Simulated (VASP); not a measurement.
A run of VASP 6.6.1 is set up as follows.

The input INCAR:

```
PREC = Accurate
ENCUT = 600
EDIFF = 1E-6
ISMEAR = 0
SIGMA = 0.03
LREAL = False
LASPH = True
NELM = 120
ALGO = Normal
ISIF = 2
LWAVE = False
LCHARG = False
GGA = PE
NBANDS = 26
GGA_COMPAT = False
```

KPOINTS

```
regular mesh
0
Gamma
  8 8 5
```

POSCAR

```
ZnO
1.0
    3.2695000013      0.0000000000      0.0000000000
   -1.6347500007      2.8314700588      0.0000000000
    0.0000000000      0.0000000000      5.2070000000
Zn O
2 2
Direct
    0.3333333333      0.6666666667     -0.0002850939
    0.6666666667      0.3333333333      0.4997149061
    0.3333333333      0.6666666667      0.3822850939
    0.6666666667      0.3333333333      0.8822850939
```

Potentials or basis: VASP PAW PBE potentials, release 64 (Zn, O).

Launch:

```console
$ cat potpaw_PBE.64/Zn/POTCAR potpaw_PBE.64/O/POTCAR > POTCAR
$ mpirun -np 1 vasp_std > vasp.out
```

(1) Predict the pressure.

(2) What does it give for the band gap on the k mesh?

Answers

(1) 3.9 GPa.

(2) 0.78 eV.

Caveat: the cell stands under pressure; semilocal functionals underestimate gaps, and a narrow one can read as zero.

Run time: the PBE single point behind this (4 atoms in its input) took 85 s (wall time) on one MPI rank of Intel Xeon 8481C. The host was shared, so the time is rough.
